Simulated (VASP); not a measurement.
Write the native input for VASP 6.6.1 that does the following.

```yaml
Task: single point
Functional: PBE
Potentials_or_basis: VASP PAW PBE potentials, release 64 (In_d, Ag)
Cutoff: 520 eV
k_mesh: 8 × 4 × 4
Occupations: gaussian, width 0.2 eV
Spin: no spin polarisation
Dipole_correction: no
Further_INCAR_settings: ALGO = Fast; EDIFF = 1e-06; NBANDS = 44
```

The structure of InAg2 lies in POSCAR:

```
InAg2
1.0
    3.1233728541      0.0000000000      0.0000000000
    0.0000000000      5.4098404743      0.0000000000
    0.0000000000      0.0000000000      7.1471513434
In Ag
2 4
Direct
    0.5000000000      0.5000000000      1.0000000000
    1.0000000000      0.0000000000      0.0000000000
    0.0000000000      0.3333333333      0.3405115380
    0.5000000000      0.8333333333      0.3405115380
    0.5000000000      0.1666666667      0.6594884620
    1.0000000000      0.6666666667      0.6594884620
```

The input as run:

INCAR

```
SYSTEM = InAg2
PREC     = Accurate       ! precision mode
ENCUT    = 520            ! plane-wave cutoff, eV
EDIFF    = 1E-6           ! SCF threshold, eV
ISMEAR   = 0              ! smearing method
SIGMA    = 0.2            ! smearing width, eV
LREAL    = .False.        ! projectors in reciprocal space
LASPH    = .True.         ! aspherical terms in the spheres
NELM     = 100            ! most SCF steps
ALGO     = Fast           ! electronic algorithm
ISIF     = 2              ! what is computed and relaxed
LWAVE    = .False.        ! write WAVECAR
LCHARG   = .False.        ! write CHGCAR
GGA      = PE             ! functional
NBANDS   = 44             ! bands
```

KPOINTS

```
regular mesh
0
Gamma
  8 4 4
  0 0 0
```

Potentials or basis: VASP PAW PBE potentials, release 64 (In_d, Ag).

Launch:

```sh
$ cat potpaw_PBE.64/In_d/POTCAR potpaw_PBE.64/Ag/POTCAR > POTCAR
$ mpirun -np 1 vasp_std > vasp.out
```

Results of the run:

- Pressure: 0.0 GPa
- Largest force: 0.009 eV/Å
- Band gap on the k mesh: zero (bands 35 and 36 overlap by 4.17 eV)

Caveat: spin-orbit coupling is left out, which moves the levels of the heavy elements.

Run time: 4.1 min on 1 thread of Intel(R) Xeon(R) Platinum 8488C (Sapphire Rapids), on a shared host, peak memory 0.36 GiB.
